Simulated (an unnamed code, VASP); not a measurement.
## One calculation of AlRu, two programs

INCAR

```
SYSTEM = AlRu
PREC = Accurate ; ENCUT = 520
EDIFF = 1E-6 ; ISMEAR = 0
SIGMA = 0.15 ; LREAL = .FALSE.
LASPH = .TRUE. ; NELM = 60
ALGO = Fast ; ISIF = 2
LWAVE = .FALSE. ; LCHARG = .FALSE.
GGA = PS ; NBANDS = 16
```

Contents of KPOINTS:

```
Automatic mesh
0
G
  16 16 16
  0 0 0
```

POSCAR

```
AlRu
1.0
    2.9916000000      0.0000000000      0.0000000000
    0.0000000000      2.9916000000      0.0000000000
    0.0000000000      0.0000000000      2.9916000000
Al Ru
1 1
Direct
   -0.0709092239     -0.0709092239     -0.1002807862
    0.5000000000      0.5000000000      0.5000000000
```

Input for the unnamed code:

```yaml
crystal:
  lattice:
    - [2.9916, 0.0, 0.0]
    - [0.0, 2.9916, 0.0]
    - [0.0, 0.0, 2.9916]
  atoms:
    - { symbol: Al, position: [-0.0709092239, -0.0709092239, -0.1002807862] }
    - { symbol: Ru, position: [0.5, 0.5, 0.5] }
basis:
  ecutwfc: 420
kpoints:
  mp_grid: { grid: [16, 16, 16] }
hamiltonian:
  xc: pbesol
scf:
  occupations: { method: gaussian, width: 0.15 }
output:
  forces: true
  stress: true
  eigenvalues: true
```

Alike in both runs: task single point; functional PBEsol; k mesh 16 × 16 × 16; occupations gaussian, width 0.15 eV; no spin polarisation.

```csv
,VASP,unnamed code
version,VASP 6.6.1,unnamed code
potentials or method,"VASP PAW PBE potentials, release 64 (Al, Ru_pv)","scalar-relativistic, plane waves, PAW"
plane-wave cutoff (eV),520,420
valence electrons in the cell,17,19
```

The unnamed code gave:

```
gap on the k mesh at the Fermi level (eV)                     : none
pressure (GPa)                                                : 11.4
traceless stress, the component that is largest in VASP (GPa) : 11.19
rms of the force components (eV/Å)                            : 2.570
```

Task: Estimate VASP's values.

Result: gap on the k mesh at the Fermi level (eV): none; pressure (GPa): 11.6; traceless stress, the component that is largest in VASP (GPa): 11.33; rms of the force components (eV/Å): 2.598.

VASP's potentials were made for PBE, not for PBEsol. Atom by atom the forces differ by 0.028 eV/Å (rms over components). A gap of «none» marks a metal or a gap that the smearing closes. The functional is the same, so the differences come from potentials, cutoffs and numerics. VASP's potentials hold 17 valence electrons a cell and the unnamed code's 19, so a difference there can come from the potentials and not from the codes.

Cost of the runs:

- unnamed code: 29 s of wall time on 1 thread of an Intel Xeon at 2.7 GHz, started by `dft run input.yaml --threads 1 --pin off --max-ram 2560MiB --backend cpu --events-out ev --progress --plain --runs-dir out`.

Each run was timed once on a host shared with other jobs, which can slow it. A time includes anything else that the run computed. The unnamed code was a development build. These times show the scale of the cost.
